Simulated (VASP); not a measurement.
# HfO2 in VASP: notebook

The runs below take HfO2 through single point, with PBE+D3(BJ).

Everything below comes from runs of VASP 6.6.1. Logs are shortened: lines on timing, memory, paths and dates and some standing lists are left out, and cuts for length are marked.

**1. The cell of the first run**

The cell holds a slab with vacuum, 3 atoms: a = 2.860 Å, b = 2.860 Å, c = 32.000 Å, α = 90.00°, β = 90.00°, γ = 120.00°.

**2. Single point, PBE+D3(BJ)**

INCAR

```
PREC = Accurate
ENCUT = 520
EDIFF = 1E-6
ISMEAR = 0
SIGMA = 0.02
LREAL = F
LASPH = T
NELM = 120
ALGO = Normal
ISIF = 2
LWAVE = F
LCHARG = T
LDIPOL = T
IDIPOL = 3
DIPOL = 0.5 0.5 0.500
GGA = PE
IVDW = 12
LELF = T
LVHAR = T
LVACPOTAV = T
NBANDS = 18
GGA_COMPAT = F
NELMDL = -8
```

KPOINTS

```
Automatic mesh
0
Gamma
  12 12 1
```

POSCAR

```
HfO2
1.0
    2.8600000000      0.0000000000      0.0000000000
   -1.4300000000      2.4768326548      0.0000000000
    0.0000000000      0.0000000000     32.0000000000
Hf O
1 2
Direct
    0.0000000000      0.0000000000      0.5000000000
    0.3333333333      0.6666666667      0.5339062500
    0.3333333333      0.6666666667      0.4660937500
```

Potentials or basis: VASP PAW PBE potentials, release 64 (Hf_pv, O).

Run with:

```bash
cat potpaw_PBE.64/Hf_pv/POTCAR potpaw_PBE.64/O/POTCAR > POTCAR
mpirun -np 1 vasp_std > vasp.out
```

OUTCAR:

```text
PREC = Accurate
   ENCUT = 520
   EDIFF = 1E-6
   ISMEAR = 0
   LREAL = F
   LASPH = T
   NELM = 120
   ISIF = 2
   GGA = PE
   IVDW = 12
   NELMDL = -8
 IVDW          = 12

 ion  position               nearest neighbor table
   1  0.000  0.000  0.500-   2 1.98   3 1.98   2 1.98   3 1.98   2 1.98   3 1.98
   2  0.333  0.667  0.534-   1 1.98   1 1.98   1 1.98
   3  0.333  0.667  0.466-   1 1.98   1 1.98   1 1.98

  LATTYP: Found a hexagonal cell.
 ALAT       =     2.8600000000
 C/A-ratio  =    11.1888111888

  Lattice vectors:

 A1 = (   2.8600000000,   0.0000000000,   0.0000000000)
 A2 = (  -1.4300000000,   2.4768326548,   0.0000000000)
 A3 = (   0.0000000000,   0.0000000000,  32.0000000000)

Analysis of symmetry for initial positions (statically):
=====================================================================
 Subroutine PRICEL returns:
 Original cell was already a primitive cell.

 Routine SETGRP: Setting up the symmetry group for a
 hexagonal supercell.

 Subroutine GETGRP returns: Found 12 space group operations
 (whereof 12 operations were pure point group operations)
 out of a pool of 24 trial point group operations.

The static configuration has the point symmetry D_3h.

Analysis of symmetry for dynamics (positions and initial velocities):
=====================================================================
 Subroutine PRICEL returns:
 Original cell was already a primitive cell.

 Routine SETGRP: Setting up the symmetry group for a
 hexagonal supercell.

 Subroutine GETGRP returns: Found 12 space group operations
 (whereof 12 operations were pure point group operations)
 out of a pool of 24 trial point group operations.

The dynamic configuration has the point symmetry D_3h.

 Subroutine INISYM returns: Found 12 space group operations
 (whereof 12 operations are pure point group operations),
 and found     1 'primitive' translations

----------------------------------------------------------------------------------------

                                     Primitive cell

  volume of cell :     226.6797

  direct lattice vectors                    reciprocal lattice vectors
     2.860000000  0.000000000  0.000000000     0.349650350  0.201870723  0.000000000
    -1.430000000  2.476832655  0.000000000     0.000000000  0.403741447  0.000000000
     0.000000000  0.000000000 32.000000000     0.000000000  0.000000000  0.031250000

[... 82 lines left out ...]
   NSW    =      0    number of steps for IOM
   IBRION =     -1    ionic relax: 0-MD 1-quasi-New 2-CG
   NFREE  =      0    steps in history (QN), initial steepest desc. (CG)
   ISIF   =      2    stress and relaxation
   ISYM   =      2    0-nonsym 1-usesym 2-fastsym
   POTIM  = 0.5000    time-step for ionic-motion
   TEBEG  =    0.0;   TEEND  =   0.0 temperature during run
   PSTRESS=    0.0 pullay stress
   NELECT =      22.0000    total number of electrons
   NUPDOWN=      -1.0000    fix difference up-down
   EMIN   =  10.00;   EMAX   =-10.00  energy-range for DOS
   EFERMI =   0.00;   METHOD = LEGACY
   ISMEAR =     0;   SIGMA  =   0.02  broadening in eV -4-tet -1-fermi 0-gaus
   EFERMI_NEDOS =   21; number of points for ismear=-14 and -15
   IALGO  =     38    algorithm
   IMIX   =      4    mixing-type and parameters
     AMIX     =   0.40;   BMIX     =  1.00
     AMIX_MAG =   1.60;   BMIX_MAG =  1.00
  volume/ion in A,a.u.               =      75.56       509.90
  Fermi-wavevector in a.u.,A,eV,Ry     =   0.752335  1.421708  7.701014  0.566009
  Thomas-Fermi vector in A             =   1.849523
   LORBIT       =      0    0 simple, 1 ext, 2 COOP (PROOUT), +10 PAW based schemes
   GGA     = PE    functional components
   LHFCALC =     F    Hartree Fock is set to
   AEXX    =    0.0000 exact exchange contribution
   IVDW    =    12    specifies the selected vdW correction
   LEPSILON=     F    determine dielectric tensor
   LRPA    =     F    only Hartree local field effects (RPA)
 non-spin polarized calculation
 Gauss-broadening in eV      SIGMA  =   0.02
  energy-cutoff  :      520.00
  volume of cell :      226.68
 maximum number of plane-waves:      6167
 NGX is ok and might be reduce to    24
   NGX = 11   NGY = 11   NGZ =119

 dipolmoment           0.000000      0.000000      0.000000 electrons x Angstroem

 number of electron      22.0000000 magnetization

 dipolmoment           0.000000      0.000000     -0.000000 electrons x Angstroem

 Free energy of the ion-electron system (eV)
  ---------------------------------------------------
  ext. energy  EPLUGINS =         0.00000000
  ---------------------------------------------------
  free energy    TOTEN  =       -26.59238317 eV

  energy without entropy =      -26.59238317  energy(sigma->0) =      -26.59238317

 E-fermi :  -6.3750     XC(G=0):  -1.9779

 val. band max:       -6.5798930925   @ k =   0.1667   0.1667   0.0000
 cond. band min:      -4.2705890035   @ k =   0.2500   0.2500   0.0000
 fundamental gap:      2.3093040890
 Fermi energy:        -6.3749632438

 k-point     1 :       0.0000    0.0000    0.0000
  band No.  band energies     occupation
      1     -35.9699      2.00000
      2     -34.9184      2.00000
      3     -34.9184      2.00000
      4     -25.4182      2.00000
      5     -22.0200      2.00000
      6     -12.0093      2.00000
[... 376 lines left out ...]
      5     -22.7901      2.00000
      6     -12.1706      2.00000
[... 10 lines left out ...]
     17       7.5749      0.00000
     18       7.6332      0.00000

------------------------ aborting loop because EDIFF is reached ----------------------------------------

 Edisp (eV)   -0.41693

 E8    (eV) :    -0.1904

  FORCE on cell =-STRESS in cart. coord.  units (eV):
  Direction    XX          YY          ZZ          XY          YZ          ZX
  --------------------------------------------------------------------------------------
  -------------------------------------------------------------------------------------
  Total      15.52340    15.52340    10.27830     0.00000     0.00000     0.00000
  in kB     109.71976   109.71976    72.64724     0.00000     0.00000     0.00000
  external pressure =       97.36 kB  Pullay stress =        0.00 kB

 VOLUME and BASIS-vectors are now :
 -----------------------------------------------------------------------------
  energy-cutoff  :      520.00
  volume of cell :      226.68
      direct lattice vectors                 reciprocal lattice vectors
     2.860000000  0.000000000  0.000000000     0.349650350  0.201870723  0.000000000
    -1.430000000  2.476832655  0.000000000     0.000000000  0.403741447  0.000000000
     0.000000000  0.000000000 32.000000000     0.000000000  0.000000000  0.031250000

 POSITION                                       TOTAL-FORCE (eV/Angst)
 -----------------------------------------------------------------------------------
      0.00000      0.00000     16.00000        -0.000000     -0.000000      0.000000
     -0.00000      1.65122     17.08500         0.000000      0.000000      4.763087
     -0.00000      1.65122     14.91500        -0.000000     -0.000000     -4.763087
 -----------------------------------------------------------------------------------
    total drift:                                0.000000     -0.000000     -0.000000

  FREE ENERGIE OF THE ION-ELECTRON SYSTEM (eV)
  ---------------------------------------------------
  free  energy   TOTEN  =       -27.0093099486 eV

  energy  without entropy=      -27.0093099486  energy(sigma->0) =      -27.00930995

 vacuum level on the upper side and lower side of the slab         1.628         1.628
```

It took 2.9 min on 1 thread of Intel Xeon (Emerald Rapids), shared host; peak memory 0.38 GiB.

Results:

```yaml
Free_energy: -27.0093 eV
Largest_force: 4.763 eV/Å
Band_gap_on_the_k_mesh: 2.31 eV (least direct gap 2.43 eV)
Dispersion_energy_per_atom: -0.139 eV
```

Forces in eV/Å, atoms in the order of the input:
```
Hf   0.000  0.000  0.000
O    0.000  0.000  4.763
O    0.000  0.000 -4.763
```

Caveat: spin-orbit coupling is left out, which moves the levels of the heavy elements.

**3. Single point, PBE+D3(BJ)**

INCAR

```
SYSTEM = HfO2
PREC = Accurate
ENCUT = 520
EDIFF = 1E-6
ISMEAR = 0
SIGMA = 0.02
LREAL = .False.
LASPH = .True.
NELM = 120
ALGO = Normal
ISIF = 2
LWAVE = .False.
LCHARG = .False.
LDIPOL = .True.
IDIPOL = 3
DIPOL = 0.5 0.5 0.500
GGA = PE
IVDW = 12
NBANDS = 18
GGA_COMPAT = .False.
NELMDL = -8
```

KPOINTS

```
Automatic mesh
0
Gamma
  12 12 1
  0 0 0
```

POSCAR

```
HfO2
1.0
    2.8600000000      0.0000000000      0.0000000000
   -1.4300000000      2.4768326548      0.0000000000
    0.0000000000      0.0000000000     32.0000000000
Hf O
1 2
Direct
    0.0000000000      0.0000000000      0.5000000000
    0.3333333333      0.6666666667      0.5402187500
    0.3333333333      0.6666666667      0.4597812500
```

Potentials or basis: VASP PAW PBE potentials, release 64 (Hf_pv, O).

Run with:

```bash
cat potpaw_PBE.64/Hf_pv/POTCAR potpaw_PBE.64/O/POTCAR > POTCAR
mpirun -np 1 vasp_std > vasp.out
```

OUTCAR:

```text
SYSTEM = HfO2
   PREC = Accurate
   ENCUT = 520
   EDIFF = 1E-6
   ISMEAR = 0
   LREAL = .False.
   LASPH = .True.
   NELM = 120
   ISIF = 2
   GGA = PE
   IVDW = 12
   NELMDL = -8
 IVDW          = 12

 ion  position               nearest neighbor table
   1  0.000  0.000  0.500-   2 2.09   3 2.09   2 2.09   3 2.09   2 2.09   3 2.09
   2  0.333  0.667  0.540-   1 2.09   1 2.09   1 2.09
   3  0.333  0.667  0.460-   1 2.09   1 2.09   1 2.09

  LATTYP: Found a hexagonal cell.
 ALAT       =     2.8600000000
 C/A-ratio  =    11.1888111888

  Lattice vectors:

 A1 = (   2.8600000000,   0.0000000000,   0.0000000000)
 A2 = (  -1.4300000000,   2.4768326548,   0.0000000000)
 A3 = (   0.0000000000,   0.0000000000,  32.0000000000)

Analysis of symmetry for initial positions (statically):
=====================================================================
 Subroutine PRICEL returns:
 Original cell was already a primitive cell.

 Routine SETGRP: Setting up the symmetry group for a
 hexagonal supercell.

 Subroutine GETGRP returns: Found 12 space group operations
 (whereof 12 operations were pure point group operations)
 out of a pool of 24 trial point group operations.

The static configuration has the point symmetry D_3h.

Analysis of symmetry for dynamics (positions and initial velocities):
=====================================================================
 Subroutine PRICEL returns:
 Original cell was already a primitive cell.

 Routine SETGRP: Setting up the symmetry group for a
 hexagonal supercell.

 Subroutine GETGRP returns: Found 12 space group operations
 (whereof 12 operations were pure point group operations)
 out of a pool of 24 trial point group operations.

The dynamic configuration has the point symmetry D_3h.

 Subroutine INISYM returns: Found 12 space group operations
 (whereof 12 operations are pure point group operations),
 and found     1 'primitive' translations

----------------------------------------------------------------------------------------

                                     Primitive cell
[... 115 lines left out ...]
   IVDW    =    12    specifies the selected vdW correction
   LEPSILON=     F    determine dielectric tensor
   LRPA    =     F    only Hartree local field effects (RPA)
 non-spin polarized calculation
 Gauss-broadening in eV      SIGMA  =   0.02
  energy-cutoff  :      520.00
  volume of cell :      226.68
 maximum number of plane-waves:      6167
 NGX is ok and might be reduce to    24
   NGX = 11   NGY = 11   NGZ =119

 dipolmoment           0.000000      0.000000      0.000000 electrons x Angstroem

 number of electron      22.0000002 magnetization

 dipolmoment           0.000000      0.000000     -0.000000 electrons x Angstroem

 Free energy of the ion-electron system (eV)
  ---------------------------------------------------
  ext. energy  EPLUGINS =         0.00000000
  ---------------------------------------------------
  free energy    TOTEN  =       -27.05572885 eV

  energy without entropy =      -27.05572885  energy(sigma->0) =      -27.05572885

 E-fermi :  -7.2721     XC(G=0):  -2.0479

 val. band max:       -7.4599740391   @ k =   0.1667   0.1667   0.0000
 cond. band min:      -5.2546471546   @ k =   0.2500   0.1667   0.0000
 fundamental gap:      2.2053268846
 Fermi energy:        -7.2721191726

 k-point     1 :       0.0000    0.0000    0.0000
  band No.  band energies     occupation
      1     -36.5442      2.00000
      2     -35.7597      2.00000
      3     -35.7597      2.00000
      4     -24.8653      2.00000
      5     -22.8176      2.00000
      6     -11.9977      2.00000
[... 376 lines left out ...]
      5     -22.9635      2.00000
      6     -11.7387      2.00000
[... 10 lines left out ...]
     17       7.3448      0.00000
     18       7.9774      0.00000

------------------------ aborting loop because EDIFF is reached ----------------------------------------

 vacuum level on the upper side and lower side of the slab       (xc-potential included)        -0.008        -0.008

 Edisp (eV)   -0.40681

 E8    (eV) :    -0.1864

  FORCE on cell =-STRESS in cart. coord.  units (eV):
  Direction    XX          YY          ZZ          XY          YZ          ZX
  --------------------------------------------------------------------------------------
  -------------------------------------------------------------------------------------
  Total       9.66372     9.66372    -4.80946     0.00000     0.00000    -0.00000
  in kB      68.30336    68.30336   -33.99337     0.00000     0.00000    -0.00000
  external pressure =       34.20 kB  Pullay stress =        0.00 kB

 VOLUME and BASIS-vectors are now :
 -----------------------------------------------------------------------------
  energy-cutoff  :      520.00
  volume of cell :      226.68
      direct lattice vectors                 reciprocal lattice vectors
     2.860000000  0.000000000  0.000000000     0.349650350  0.201870723  0.000000000
    -1.430000000  2.476832655  0.000000000     0.000000000  0.403741447  0.000000000
     0.000000000  0.000000000 32.000000000     0.000000000  0.000000000  0.031250000

 POSITION                                       TOTAL-FORCE (eV/Angst)
 -----------------------------------------------------------------------------------
      0.00000      0.00000     16.00000         0.000000      0.000000      0.000000
     -0.00000      1.65122     17.28700        -0.000000      0.000000     -1.848118
     -0.00000      1.65122     14.71300        -0.000000      0.000000      1.848118
 -----------------------------------------------------------------------------------
    total drift:                                0.000000     -0.000000     -0.000000

  FREE ENERGIE OF THE ION-ELECTRON SYSTEM (eV)
  ---------------------------------------------------
  free  energy   TOTEN  =       -27.4625411948 eV

  energy  without entropy=      -27.4625411948  energy(sigma->0) =      -27.46254119

 vacuum level on the upper side and lower side of the slab         1.712         1.712
```

OSZICAR:

```text
N       E                     dE             d eps       ncg     rms          rms(c)
DAV:   1     0.142056438929E+03    0.14206E+03   -0.10553E+04   852   0.913E+02
DAV:   2    -0.154587661829E+02   -0.15752E+03   -0.14836E+03   950   0.212E+02
DAV:   3    -0.313353794436E+02   -0.15877E+02   -0.15812E+02   918   0.721E+01
[... 18 lines left out ...]
DAV:  22    -0.270557184352E+02   -0.34575E-05   -0.31270E-08   744   0.101E-03    0.873E-04
DAV:  23    -0.270557259673E+02   -0.75321E-05   -0.17231E-07   736   0.139E-03    0.348E-04
DAV:  24    -0.270557275172E+02   -0.15499E-05   -0.25333E-08   710   0.545E-04    0.520E-04
DAV:  25    -0.270557285735E+02   -0.10563E-05   -0.18898E-08   686   0.421E-04    0.228E-04
DAV:  26    -0.270557288547E+02   -0.28119E-06   -0.17515E-09   648   0.169E-04
   1 F= -.27462541E+02 E0= -.27462541E+02  d E =-.227619E-41
```

Wall time 3.2 min (1 thread of Intel Xeon (Emerald Rapids), shared host); peak memory 0.41 GiB.

Results:

```
Free energy                : -27.4625 eV
Largest force              : 1.848 eV/Å
Band gap on the k mesh     : 2.21 eV (least direct gap 2.33 eV)
Dispersion energy per atom : -0.136 eV
```

Forces in eV/Å, atoms in the order of the input:
```
Hf   0.000  0.000  0.000
O    0.000  0.000 -1.848
O    0.000  0.000  1.848
```

Caveat: spin-orbit coupling is left out, which moves the levels of the heavy elements.

**4. Single point, PBE+D3(BJ)**

This run uses another cell than the first one.

INCAR

```
SYSTEM = HfO2
PREC = Accurate ; ENCUT = 520
EDIFF = 1E-6 ; ISMEAR = 0
SIGMA = 0.02 ; LREAL = .FALSE.
LASPH = .TRUE. ; NELM = 120
ALGO = Normal ; ISIF = 2
LWAVE = .FALSE. ; LCHARG = .FALSE.
LDIPOL = .TRUE. ; IDIPOL = 3
DIPOL = 0.5 0.5 0.500 ; GGA = PE
IVDW = 12 ; NBANDS = 18
GGA_COMPAT = .FALSE. ; NELMDL = -8
```

KPOINTS

```
regular mesh
0
G
  12 12 1
  0 0 0
```

POSCAR

```
HfO2
1.0
    2.9430000000      0.0000000000      0.0000000000
   -1.4715000000      2.5487127633      0.0000000000
    0.0000000000      0.0000000000     32.0000000000
Hf O
1 2
Direct
    0.0000000000      0.0000000000      0.5000000000
    0.3333333333      0.6666666667      0.5326406250
    0.3333333333      0.6666666667      0.4673593750
```

Run with:

```bash
cat potpaw_PBE.64/Hf_pv/POTCAR potpaw_PBE.64/O/POTCAR > POTCAR
mpirun -np 1 vasp_std > vasp.out
```

Run time: 3 min. Hardware: 1 thread of Intel Xeon (Emerald Rapids), shared host; peak memory 0.41 GiB.

Results (log left out):

| Item | Value |
| --- | --- |
| Free energy | -27.3638 eV |
| Largest force | 5.549 eV/Å |
| Band gap on the k mesh | 2.03 eV (least direct gap 2.11 eV) |
| Dispersion energy per atom | -0.131 eV |

Forces in eV/Å, atoms in the order of the input:
```
Hf   0.000  0.000  0.000
O    0.000  0.000  5.549
O    0.000  0.000 -5.549
```

Levels at points of the mesh, in eV from the valence-band top:
```
           k point  band 7  band 8  band 9  band 10  band 11  band 12  band 13  band 14  band 15  band 16
(0.00, 0.00, 0.00)   -4.35   -4.35   -2.53    -2.53    -0.40     4.06     6.43     7.29     7.46     7.57
(0.50, 0.00, 0.00)   -3.87   -3.53   -3.51    -2.07    -0.07     2.82     7.06     8.23     8.78    11.01
```

Caveat: spin-orbit coupling is left out, which moves the levels of the heavy elements.

**5. The runs side by side**

```tsv
cell	gap on the mesh (eV)	largest force (eV/Å)
a = 2.860, b = 2.860, c = 32.000 Å, angles 90.0, 90.0, 120.0°, 3 atoms, atomic positions A	2.31	4.76
a = 2.860, b = 2.860, c = 32.000 Å, angles 90.0, 90.0, 120.0°, 3 atoms, atomic positions B	2.21	1.85
a = 2.943, b = 2.943, c = 32.000 Å, angles 90.0, 90.0, 120.0°, 3 atoms, atomic positions C	2.03	5.55
```

Alike in all rows: task single point; level PBE+D3(BJ); potentials or basis VASP PAW PBE potentials, release 64 (Hf_pv, O); no spin polarisation; k mesh 12 × 12 × 1; cutoff (eV) 520; smearing gaussian 0.02 eV.

Caveats: spin-orbit coupling is left out, which moves the levels of the heavy elements.

Absolute energies hang on the potentials; compare differences alone.
